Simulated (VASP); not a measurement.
Set up this calculation in VASP 6.6.1, as the native input.

```yaml
Task: single point
Functional: PBEsol
Potentials_or_basis: VASP PAW PBE potentials, release 64 (Na_pv, H)
Cutoff: 500 eV
k_mesh: 6 × 6 × 6
Occupations: gaussian, width 0.01 eV
Spin: no spin polarisation
Dipole_correction: no
Further_INCAR_settings: ALGO = Normal; EDIFF = 1e-06; NBANDS = 11
```

The structure of NaH lies in POSCAR:

```
NaH
1.0
    0.0000000000      2.3975116371      2.3975116371
    2.3975116371      0.0000000000      2.3975116371
    2.3975116371      2.3975116371      0.0000000000
Na H
1 1
Direct
    0.0000000000      0.0000000000      0.0000000000
    0.5000000000      0.5000000000      0.5000000000
```

One way to write it, as run:

INCAR

```
  ALGO = Normal
  EDIFF = 1E-6
  ENCUT = 500
  GGA = PS
  GGA_COMPAT = False
  ISIF = 2
  ISMEAR = 0
  LASPH = True
  LCHARG = True
  LELF = True
  LREAL = False
  LVHAR = True
  LWAVE = False
  NBANDS = 11
  NELM = 120
  PREC = Accurate
  SIGMA = 0.01
```

KPOINTS

```
k-points
0
Gamma
  6 6 6
```

Potentials or basis: VASP PAW PBE potentials, release 64 (Na_pv, H).

Launch:

```sh
$ cat potpaw_PBE.64/Na_pv/POTCAR potpaw_PBE.64/H/POTCAR > POTCAR
$ mpirun -np 1 vasp_std > vasp.out
```

It gave:

* Pressure: -0.1 GPa
* Band gap on the k mesh: 3.65 eV (least direct gap 4.51 eV)

Caveat: the PAW data sets were made with another functional, which shifts forces and pressure a little.

It took 6.1 s on 1 thread of Intel(R) Xeon(R) Platinum 8259CL CPU @ 2.50GHz (Skylake/Cascade Lake), with other jobs on the host, peak memory 0.15 GiB.
